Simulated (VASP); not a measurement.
# ZnO (P6_3mc) in VASP: notebook

Runs on ZnO. Level: PBE. Tasks: single point.

Everything below comes from runs of VASP 6.6.1. Logs are shortened: lines on timing, memory, paths and dates and some standing lists are left out, and cuts for length are marked.

**1. The cell of the first run**

The structure is hexagonal, space group P6_3mc (No. 186). The conventional cell has a = 3.280 Å, b = 3.280 Å, c = 4.923 Å, α = 90.00°, β = 90.00°, γ = 120.00°. Zn (site symmetry 3m) has 4 O at 1.96 to 1.97 Å within 2.6 Å. Within 2.6 Å of O (site symmetry 3m) lie 4 Zn at 1.96 to 1.97 Å.

**2. Single point, PBE (atoms displaced along a vibrational mode, the cell strained)**

INCAR

```
PREC = Accurate
ENCUT = 600
EDIFF = 1E-6
ISMEAR = 0
SIGMA = 0.05
LREAL = False
LASPH = True
NELM = 120
ALGO = Normal
ISIF = 2
LWAVE = False
LCHARG = True
GGA = PE
LELF = True
LVHAR = True
NBANDS = 26
GGA_COMPAT = False
```

KPOINTS

```
Automatic mesh
0
Gamma
  9 9 6
```

POSCAR

```
ZnO
1.0
    3.2797238684      0.0000000000      0.0000000000
   -1.6398619342      2.8403241874      0.0000000000
    0.0000000000      0.0000000000      4.9232150836
Zn O
2 2
Direct
    0.3333333333      0.6666666667     -0.0025538954
    0.6666666667      0.3333333333      0.4974461046
    0.3333333333      0.6666666667      0.3971094579
    0.6666666667      0.3333333333      0.8971094579
```

Potentials or basis: VASP PAW PBE potentials, release 64 (Zn, O).

Launch:

```
> cat potpaw_PBE.64/Zn/POTCAR potpaw_PBE.64/O/POTCAR > POTCAR
> mpirun -np 1 vasp_std > vasp.out
```

OUTCAR:

```text
PREC = Accurate
   ENCUT = 600
   EDIFF = 1E-6
   ISMEAR = 0
   LREAL = False
   LASPH = True
   NELM = 120
   ISIF = 2
   GGA = PE

 ion  position               nearest neighbor table
   1  0.333  0.667  0.997-   4 1.96   4 1.96   4 1.96   3 1.97
   2  0.667  0.333  0.497-   3 1.96   3 1.96   3 1.96   4 1.97
   3  0.333  0.667  0.397-   2 1.96   2 1.96   2 1.96   1 1.97
   4  0.667  0.333  0.897-   1 1.96   1 1.96   1 1.96   2 1.97

  LATTYP: Found a hexagonal cell.
 ALAT       =     3.2797238684
 C/A-ratio  =     1.5011065813

  Lattice vectors:

 A1 = (   3.2797238684,   0.0000000000,   0.0000000000)
 A2 = (  -1.6398619342,   2.8403241874,   0.0000000000)
 A3 = (   0.0000000000,   0.0000000000,   4.9232150836)

Analysis of symmetry for initial positions (statically):
=====================================================================
 Subroutine PRICEL returns:
 Original cell was already a primitive cell.

 Routine SETGRP: Setting up the symmetry group for a
 hexagonal supercell.

 Subroutine GETGRP returns: Found 12 space group operations
 (whereof  6 operations were pure point group operations)
 out of a pool of 24 trial point group operations.

The static configuration has the point symmetry C_3v.
 The point group associated with its full space group is C_6v.

Analysis of symmetry for dynamics (positions and initial velocities):
=====================================================================
 Subroutine PRICEL returns:
 Original cell was already a primitive cell.

 Routine SETGRP: Setting up the symmetry group for a
 hexagonal supercell.

 Subroutine GETGRP returns: Found 12 space group operations
 (whereof  6 operations were pure point group operations)
 out of a pool of 24 trial point group operations.

The dynamic configuration has the point symmetry C_3v.
 The point group associated with its full space group is C_6v.

 Subroutine INISYM returns: Found 12 space group operations
 (whereof  6 operations are pure point group operations),
 and found     1 'primitive' translations

----------------------------------------------------------------------------------------

                                     Primitive cell

  volume of cell :      45.8621

  direct lattice vectors                    reciprocal lattice vectors
     3.279723868  0.000000000  0.000000000     0.304903718  0.176036243  0.000000000
    -1.639861934  2.840324187  0.000000000     0.000000000  0.352072487  0.000000000
     0.000000000  0.000000000  4.923215084     0.000000000  0.000000000  0.203119300

  length of vectors
     3.279723868  3.279723868  4.923215084     0.352072487  0.352072487  0.203119300

  position of ions in fractional coordinates (direct lattice)
     0.333333333  0.666666667  0.997446105
     0.666666667  0.333333333  0.497446105
     0.333333333  0.666666667  0.397109458
     0.666666667  0.333333333  0.897109458

  ion indices of the primitive-cell ions
   primitive index   ion index
                 1           1
                 2           2
                 3           3
                 4           4

----------------------------------------------------------------------------------------

 KPOINTS: Automatic mesh

Automatic generation of k-mesh.
 Grid dimensions read from file:
 generate k-points for:    9    9    6

 Generating k-lattice:

  Cartesian coordinates                     Fractional coordinates (reciprocal lattice)
     0.033878191  0.019559583  0.000000000     0.111111111  0.000000000  0.000000000
     0.000000000  0.039119165  0.000000000     0.000000000  0.111111111  0.000000000
     0.000000000  0.000000000  0.033853217     0.000000000  0.000000000  0.166666667

  Length of vectors
     0.039119165  0.039119165  0.033853217

  Shift w.r.t. Gamma in fractional coordinates (k-lattice)
     0.000000000  0.000000000  0.000000000

 Subroutine IBZKPT returns following result:
 ===========================================

 Found     48 irreducible k-points:

 Following reciprocal coordinates:
            Coordinates               Weight
  0.000000  0.000000  0.000000      1.000000
  0.111111 -0.000000  0.000000      6.000000
  0.222222 -0.000000  0.000000      6.000000
  0.333333 -0.000000  0.000000      6.000000
  0.444444 -0.000000  0.000000      6.000000
  0.111111  0.111111  0.000000      6.000000
[... 16 lines left out ...]
  0.333333  0.222222  0.166667     24.000000
  0.333333  0.333333  0.166667      4.000000
 [... further k-points ...]
   k-points           NKPTS =     48   k-points in BZ     NKDIM =     48   number of bands    NBANDS=     26
   number of dos      NEDOS =    301   number of ions     NIONS =      4
   total plane-waves  NPLWV =  31360
   dimension x,y,z NGX =    28 NGY =   28 NGZ =   40
   dimension x,y,z NGXF=    56 NGYF=   56 NGZF=   80
   ions per type =               2   2
   NGX,Y,Z   is equivalent  to a cutoff of  14.19, 14.19, 13.51 a.u.
   NGXF,Y,Z  is equivalent  to a cutoff of  28.39, 28.39, 27.01 a.u.
 SYSTEM =  unknown system
   PREC   = accura    normal or accurate (medium, high low for compatibility)
   ISTART =      0    job   : 0-new  1-cont  2-samecut
   ICHARG =      2    charge: 1-file 2-atom 10-const
   ISPIN  =      1    spin polarized calculation?
   LNONCOLLINEAR =      F non collinear calculations
   LSORBIT =      F    spin-orbit coupling
   LASPH  =      T    aspherical Exc in radial PAW
   ENCUT  =  600.0 eV  44.10 Ry    6.64 a.u.   6.55  6.55  9.83*2*pi/ulx,y,z
   NELM   =    120;   NELMIN=  2; NELMDL= -5     # of ELM steps
   EDIFF  = 0.1E-05   stopping-criterion for ELM
   LREAL  =      F    real-space projection
   EDIFFG = 0.1E-04   stopping-criterion for IOM
   NSW    =      0    number of steps for IOM
   IBRION =     -1    ionic relax: 0-MD 1-quasi-New 2-CG
   NFREE  =      0    steps in history (QN), initial steepest desc. (CG)
   ISIF   =      2    stress and relaxation
   ISYM   =      2    0-nonsym 1-usesym 2-fastsym
   POTIM  = 0.5000    time-step for ionic-motion
   TEBEG  =    0.0;   TEEND  =   0.0 temperature during run
   PSTRESS=    0.0 pullay stress
   NELECT =      36.0000    total number of electrons
   NUPDOWN=      -1.0000    fix difference up-down
   EMIN   =  10.00;   EMAX   =-10.00  energy-range for DOS
   EFERMI =   0.00;   METHOD = LEGACY
   ISMEAR =     0;   SIGMA  =   0.05  broadening in eV -4-tet -1-fermi 0-gaus
   EFERMI_NEDOS =   21; number of points for ismear=-14 and -15
   IALGO  =     38    algorithm
   IMIX   =      4    mixing-type and parameters
     AMIX     =   0.40;   BMIX     =  1.00
     AMIX_MAG =   1.60;   BMIX_MAG =  1.00
  volume/ion in A,a.u.               =      11.47        77.37
  Fermi-wavevector in a.u.,A,eV,Ry     =   1.510165  2.853798 31.029414  2.280598
  Thomas-Fermi vector in A             =   2.620391
   LORBIT       =      0    0 simple, 1 ext, 2 COOP (PROOUT), +10 PAW based schemes
   GGA     = PE    functional components
   LHFCALC =     F    Hartree Fock is set to
   AEXX    =    0.0000 exact exchange contribution
   IVDW    =     0    specifies the selected vdW correction
   LEPSILON=     F    determine dielectric tensor
   LRPA    =     F    only Hartree local field effects (RPA)
 non-spin polarized calculation
 Gauss-broadening in eV      SIGMA  =   0.05
  energy-cutoff  :      600.00
  volume of cell :       45.86
 maximum number of plane-waves:      1580
 NGX is ok and might be reduce to    28

 number of electron      36.0000006 magnetization

 Free energy of the ion-electron system (eV)
  ---------------------------------------------------
  ext. energy  EPLUGINS =         0.00000000
  ---------------------------------------------------
  free energy    TOTEN  =       -17.69163775 eV

  energy without entropy =      -17.69163775  energy(sigma->0) =      -17.69163775

 E-fermi :   1.7660     XC(G=0): -11.1114

 val. band max:        1.4991472561   @ k =   0.0000   0.0000   0.0000
 cond. band min:       2.4056218846   @ k =   0.0000   0.0000   0.0000
 fundamental gap:      0.9064746284
 Fermi energy:         1.7659936291

 k-point     1 :       0.0000    0.0000    0.0000
  band No.  band energies     occupation
      1     -16.8301      2.00000
      2     -15.9387      2.00000
      3      -4.3603      2.00000
      4      -4.3603      2.00000
      5      -4.2206      2.00000
      6      -4.2206      2.00000
[... 18 lines left out ...]
     25      15.4159      0.00000
     26      17.1976      0.00000

 k-point     2 :       0.1111   -0.0000    0.0000
  band No.  band energies     occupation
      1     -16.7611      2.00000
      2     -15.9151      2.00000
      3      -4.4362      2.00000
      4      -4.3104      2.00000
      5      -4.2332      2.00000
      6      -4.1602      2.00000
[... 18 lines left out ...]
     25      15.6523      0.00000
     26      16.8280      0.00000

 k-point     3 :       0.2222   -0.0000    0.0000
  band No.  band energies     occupation
      1     -16.5758      2.00000
      2     -15.8616      2.00000
      3      -4.5837      2.00000
      4      -4.2682      2.00000
      5      -4.1850      2.00000
      6      -3.9925      2.00000
[... 18 lines left out ...]
     25      15.1925      0.00000
     26      15.9359      0.00000

 k-point     4 :       0.3333   -0.0000    0.0000
  band No.  band energies     occupation
      1     -16.3368      2.00000
      2     -15.8210      2.00000
      3      -4.6583      2.00000
      4      -4.3192      2.00000
      5      -4.0571      2.00000
      6      -3.8207      2.00000
[... 18 lines left out ...]
     25      15.1215      0.00000
     26      15.7411      0.00000
[... 496 lines left out ...]
      1     -16.1883      2.00000
      2     -15.8390      2.00000
      3      -4.5312      2.00000
      4      -4.3729      2.00000
      5      -4.0020      2.00000
      6      -3.9538      2.00000
[... 18 lines left out ...]
     25      13.6818      0.00000
     26      16.7386      0.00000

 k-point    23 :       0.3333    0.2222    0.1667
  band No.  band energies     occupation
      1     -16.0275      2.00000
      2     -15.8547      2.00000
      3      -4.3932      2.00000
      4      -4.2543      2.00000
      5      -4.0372      2.00000
      6      -3.8492      2.00000
[... 18 lines left out ...]
     25      14.3251      0.00000
     26      15.8385      0.00000

 k-point    24 :       0.3333    0.3333    0.1667
  band No.  band energies     occupation
      1     -15.9164      2.00000
      2     -15.9164      2.00000
      3      -4.1941      2.00000
      4      -4.1549      2.00000
      5      -4.1549      2.00000
      6      -3.6750      2.00000
[... 18 lines left out ...]
     25      15.0636      0.00000
     26      16.0593      0.00000

 [... further k-points ...]
[... 5 lines left out ...]
  --------------------------------------------------------------------------------------
  -------------------------------------------------------------------------------------
  Total        2.6483577      2.6483577      4.4137371      0.0000000      0.0000000     -0.0000000
  in kB       92.5194886     92.5194886    154.1924254      0.0000000      0.0000000     -0.0000000
  external PRESSURE =     113.0771342 kB  Pullay stress =       0.0000000 kB

 VOLUME and BASIS-vectors are now :
 -----------------------------------------------------------------------------
  energy-cutoff  :      600.00
  volume of cell :       45.86
      direct lattice vectors                 reciprocal lattice vectors
     3.279723868  0.000000000  0.000000000     0.304903718  0.176036243  0.000000000
    -1.639861934  2.840324187  0.000000000     0.000000000  0.352072487  0.000000000
     0.000000000  0.000000000  4.923215084     0.000000000  0.000000000  0.203119300

 POSITION                                       TOTAL-FORCE (eV/Angst)
 -----------------------------------------------------------------------------------
     -0.00000      1.89355      4.91064         0.000000     -0.000000     -0.076474
      1.63986      0.94677      2.44903        -0.000000      0.000000     -0.076474
     -0.00000      1.89355      1.95506         0.000000     -0.000000      0.076474
      1.63986      0.94677      4.41666        -0.000000      0.000000      0.076474
 -----------------------------------------------------------------------------------
    total drift:                                0.000000      0.000000     -0.000800

  FREE ENERGIE OF THE ION-ELECTRON SYSTEM (eV)
  ---------------------------------------------------
  free  energy   TOTEN  =       -17.6916377494 eV

  energy  without entropy=      -17.6916377494  energy(sigma->0) =      -17.69163775
```

Wall time 64 s (1 thread of Intel Xeon 8481C, shared host); peak memory 0.2 GiB.

Results:

| Property | Result |
| --- | --- |
| Free energy | -17.6916 eV |
| Pressure | 11.3 GPa |
| Largest force | 0.076 eV/Å |
| Band gap on the k mesh | 0.91 eV |

Forces on the atoms (eV/Å):
```
Zn   0.000  0.000 -0.076
Zn   0.000  0.000 -0.076
O    0.000  0.000  0.076
O    0.000  0.000  0.076
```

Stress tensor (GPa, compression positive):
```
 9.25  0.00  0.00
 0.00  9.25  0.00
 0.00  0.00 15.42
```

Levels at points of the mesh, in eV from the valence-band top:
```csv
k point,band 15,band 16,band 17,band 18,band 19,band 20,band 21,band 22
"(0.00, 0.00, 0.00)",-0.84,-0.15,0.00,0.00,0.91,5.10,8.95,12.47
"(0.00, 0.00, 0.50)",-0.41,-0.41,-0.41,-0.41,3.69,3.69,10.67,10.67
```

Caveat: the cell differs from its parent crystal (atoms displaced along a vibrational mode, the cell strained); the stress differs along the axes, from 9 to 15 GPa.

(Part 1 of 3 ends here.)
